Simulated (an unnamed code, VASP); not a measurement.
## One calculation of Au, two programs

The input INCAR:

```
PREC = Accurate
ENCUT = 400
EDIFF = 1E-6
ISMEAR = 1
SIGMA = 0.1
LREAL = F
LASPH = T
NELM = 120
ALGO = Normal
ISIF = 2
LWAVE = F
LCHARG = T
GGA = PS
LELF = T
LVHAR = T
NBANDS = 96
GGA_COMPAT = F
```

Contents of KPOINTS:

```
regular mesh
0
Gamma
  3 3 3
```

POSCAR

```
Au
1.0
   -4.1583739400      4.1583739400      4.1583739400
    4.1583739400     -4.1583739400      4.1583739400
    4.1583739400      4.1583739400     -4.1583739400
Au
15
Direct
    0.1187128400      0.2467612200      0.1287327000
   -0.0192905600      0.2467617700      0.7263802500
    0.0162722800      0.4967378500      0.4810331400
    0.0018099300      0.7468340800      0.2455718000
    0.2298795900     -0.0082541200      0.7627210300
    0.2756659000      0.2467632800      0.5288072800
    0.2487576500      0.7467534000     -0.0013278000
    0.4869871300     -0.0327546000      0.4808158100
    0.5212672000      0.2467648700      0.2665998000
    0.4848998900      0.5017796500      0.0177310700
    0.5017384300      0.7466961400      0.7454975600
    0.7662818600     -0.0032225200      0.2310592000
    0.7190531500      0.2467646100     -0.0282968300
    0.7665086900      0.5262885600      0.7603387800
    0.7487632700      0.7467671500      0.4986766300
```

Input for the unnamed code:

```yaml
crystal:
  lattice:
    - [-4.15837394, 4.15837394, 4.15837394]
    - [4.15837394, -4.15837394, 4.15837394]
    - [4.15837394, 4.15837394, -4.15837394]
  atoms:
    - { symbol: Au, position: [0.11871284, 0.24676122, 0.1287327] }
    - { symbol: Au, position: [-0.01929056, 0.24676177, 0.72638025] }
    - { symbol: Au, position: [0.01627228, 0.49673785, 0.48103314] }
    - { symbol: Au, position: [0.00180993, 0.74683408, 0.2455718] }
    - { symbol: Au, position: [0.22987959, -0.00825412, 0.76272103] }
    - { symbol: Au, position: [0.2756659, 0.24676328, 0.52880728] }
    - { symbol: Au, position: [0.24875765, 0.7467534, -0.0013278] }
    - { symbol: Au, position: [0.48698713, -0.0327546, 0.48081581] }
    - { symbol: Au, position: [0.5212672, 0.24676487, 0.2665998] }
    - { symbol: Au, position: [0.48489989, 0.50177965, 0.01773107] }
    - { symbol: Au, position: [0.50173843, 0.74669614, 0.74549756] }
    - { symbol: Au, position: [0.76628186, -0.00322252, 0.2310592] }
    - { symbol: Au, position: [0.71905315, 0.24676461, -0.02829683] }
    - { symbol: Au, position: [0.76650869, 0.52628856, 0.76033878] }
    - { symbol: Au, position: [0.74876327, 0.74676715, 0.49867663] }
basis:
  ecutwfc: 420
  xc_grid: 2
hamiltonian:
  xc: pbesol
  pseudopotentials: { kind: paw, paw: { folder: soft_1 } }
kpoints:
  mp_grid: { grid: [3, 3, 3] }
scf:
  occupations: { method: methfessel_paxton, width: 0.1 }
  max_iter: 160
output:
  forces: true
  eigenvalues: true
checkpoint:
  write: "../q0.top.pbesol.run"
  compress: false
  write_wavefunctions: false
  write_every: 100000
```

Alike in both runs: task single point; functional PBEsol; k mesh 3 × 3 × 3; occupations methfessel-paxton of order 1, width 0.1 eV; no spin polarisation.

|  | VASP | unnamed code |
| --- | --- | --- |
| version | VASP 6.6.1 | unnamed code |
| potentials or method | VASP PAW PBE potentials, release 64 (Au) | plane-wave PAW DFT |
| plane-wave cutoff (eV) | 400 | 420 |
| valence electrons in the cell | 165 | 285 |

```csv
,VASP,unnamed code,unnamed code less VASP
rms of the force components (eV/Å),0.026,0.025,-0.0011
```

VASP's potentials were made for PBE, not for PBEsol, and the unnamed code warns of the same on its side. Atom by atom the forces differ by 0.001 eV/Å (rms over components). VASP's potentials hold 165 valence electrons a cell and the unnamed code's 285, so a difference there can come from the potentials and not from the codes. The unnamed code's warnings: structure snapped to symmetry.

Neither program's run includes spin-orbit coupling.

Time and hardware:

- unnamed code: 16 s of wall time on 1 NVIDIA H100 GPU, with 2 threads of an AMD EPYC 7R13 (Zen 3).

Each run was timed once on a host shared with other jobs, which can slow it. A run may also have computed things that aren't shown. The unnamed code was a development build.
